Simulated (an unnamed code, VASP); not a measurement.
**WS2 in VASP and in the unnamed code**

```
CELL_PARAMETERS angstrom
3.14634 -0.00005 0.00175
-1.57321 2.72588 0.00053
0.00944 0.00875 16.95347
ATOMIC_POSITIONS crystal
W 0.33345 0.66677 0.00000
S 0.66737 0.33377 0.90763
S 0.66584 0.33280 0.09238
```

Change from the starting cell: all W atoms moved 0.3 Å in one direction; relaxed back.

Alike in both runs: functional PBEsol; k mesh 12 × 12 × 2; occupations gaussian, width 0.05 eV; no spin polarisation.

The unnamed code relaxed the structure, and its values are those at the end. VASP's run is a single point on that final structure, the one shown.

|  | VASP | unnamed code |
| --- | --- | --- |
| version | VASP 6.6.1 | unnamed code |
| potentials or method | VASP PAW PBE potentials, release 64 (W_sv, S) | scalar-relativistic, plane waves, PAW |
| plane-wave cutoff (eV) | 520 | 420 |
| valence electrons in the cell | 26 | 26 |

VASP gave:

```
gap on the k mesh at the Fermi level (eV) : 1.93
least direct gap on the mesh (eV)         : 1.93
rms of the force components (eV/Å)        : 0.014
```

Which values does the unnamed code return?

gap on the k mesh at the Fermi level (eV): 1.93; least direct gap on the mesh (eV): 1.93; rms of the force components (eV/Å): 0.005.

VASP's potentials were made for PBE, not for PBEsol. With one functional, cell and mesh, what is left measures potentials, basis and numerics.

Neither program's run includes spin-orbit coupling.

Time and hardware:

|  | VASP | unnamed code |
| --- | --- | --- |
| wall time | not given | 64 s |
| run on | 1 core | 2 threads |
| processor | Intel Xeon 6975P-C (Granite Rapids) | Intel Xeon Platinum 8488C (Sapphire Rapids) |
| launch command | `mpirun -np 1 vasp_std > vasp.out` | `dft run input.yaml --threads 2 --pin off --max-ram 5120MiB --backend cpu --events-out ev --progress --plain --runs-dir out` |

Each run was timed once on a shared host, so it is rough. The unnamed code's time covers its whole relaxation, of 5 steps. The unnamed code was a development build.
